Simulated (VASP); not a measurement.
Wanted: the native input for a VASP 6.6.1 run.

* Task: single point
* Functional: PBE
* Potentials or basis: VASP PAW PBE potentials, release 64 (Ba_sv, F)
* Cutoff: 520 eV
* k mesh: 6 × 6 × 6
* Occupations: gaussian, width 0.1 eV
* Spin: no spin polarisation
* Dipole correction: no
* Further INCAR settings: ALGO = Normal; EDIFF = 1e-06; NBANDS = 52

The structure of Ba2F3 lies in POSCAR:

```
Ba2F3
1.0
    3.4894054614      2.0146091825      5.8665750973
   -3.4894054614      2.0146091825      5.8665750973
    0.0000000000     -4.0292183649      5.8665750973
Ba F
4 6
Direct
    0.3641458982      0.3641458982      0.3641458982
    0.1358541018      0.1358541018      0.1358541018
    0.6358541018      0.6358541018      0.6358541018
    0.8641458982      0.8641458982      0.8641458982
    0.5174113857      0.9825886143      0.2500000000
    0.2500000000      0.5174113857      0.9825886143
    0.9825886143      0.2500000000      0.5174113857
    0.4825886143      0.0174113857      0.7500000000
    0.7500000000      0.4825886143      0.0174113857
    0.0174113857      0.7500000000      0.4825886143
```

One way to write it, as run:

INCAR

```
SYSTEM = Ba2F3
  ALGO = Normal
  EDIFF = 1E-6
  ENCUT = 520
  GGA = PE
  ISIF = 2
  ISMEAR = 0
  LASPH = .TRUE.
  LCHARG = .TRUE.
  LELF = .TRUE.
  LREAL = .FALSE.
  LVHAR = .TRUE.
  LWAVE = .FALSE.
  NBANDS = 52
  NELM = 80
  PREC = Accurate
  SIGMA = 0.1
```

KPOINTS

```
k-points
0
G
  6 6 6
  0 0 0
```

Potentials or basis: VASP PAW PBE potentials, release 64 (Ba_sv, F).

Run with:

```sh
$ cat potpaw_PBE.64/Ba_sv/POTCAR potpaw_PBE.64/F/POTCAR > POTCAR
$ mpirun -np 1 vasp_std > vasp.out
```

It gave:

```
Pressure               : 0.6 GPa
Largest force          : 0.058 eV/Å
Band gap on the k mesh : zero (bands 41 and 42 overlap by 0.18 eV)
```

Caveat: spin-orbit coupling is left out, which moves the levels of the heavy elements.

Run time: 14 min on 1 thread of AMD EPYC 7R43 64-Core Processor (Zen 3), on a shared host, peak memory 0.54 GiB.
